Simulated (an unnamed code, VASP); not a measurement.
## TiAgHg2: VASP beside the unnamed code

```
CELL_PARAMETERS angstrom
4.13612 0.00000 0.00000
0.00000 4.13612 0.00000
0.00000 0.00000 4.04642
ATOMIC_POSITIONS crystal
Ti 0.50000 0.50000 0.00000
Ag 0.00000 0.00000 0.00000
Hg 0.00000 0.50000 0.50000
Hg 0.50000 0.00000 0.50000
```

Change from the starting cell: volume scaled by 0.99, crystal datasets.

Alike in both runs: task electric field gradients; functional PBEsol; k mesh 8 × 8 × 8; occupations fermi-dirac, width 0.03 eV; no spin polarisation.

|  | VASP | unnamed code |
| --- | --- | --- |
| version | VASP 6.6.1 | unnamed code |
| potentials or method | VASP PAW PBE potentials, release 64 (Ti_sv, Ag, Hg), cutoff 520 eV | all-electron PAW with datasets made for the crystal, scalar-relativistic |

VASP gave:

```
pressure (GPa)                                                : 9.7
traceless stress, the component that is largest in VASP (GPa) : -1.32
size of Vzz on the site where it differs most (V/Å²)          : 168.1
```

What did the unnamed code give for the same quantities?

Pressure (GPa): 9.0; traceless stress, the component that is largest in VASP (GPa): -1.23; size of Vzz on the site where it differs most (V/Å²): 145.6.

VASP's potentials were made for PBE, not for PBEsol. The unnamed code ran all-electron here, and VASP with PAW potentials.

Neither program's run includes spin-orbit coupling.

Time and hardware:

- unnamed code: 56 s of wall time on 1 thread of an Arm Neoverse V2, started by `dft run input.yaml --threads 1 --pin off --max-ram 4096MiB --backend cpu --events-out ev --progress --plain --runs-dir out`.

Each time is that of a single run on a shared host, so it is rough. A time includes anything else that the run computed. The unnamed code was a development build. These times show the scale of the cost.
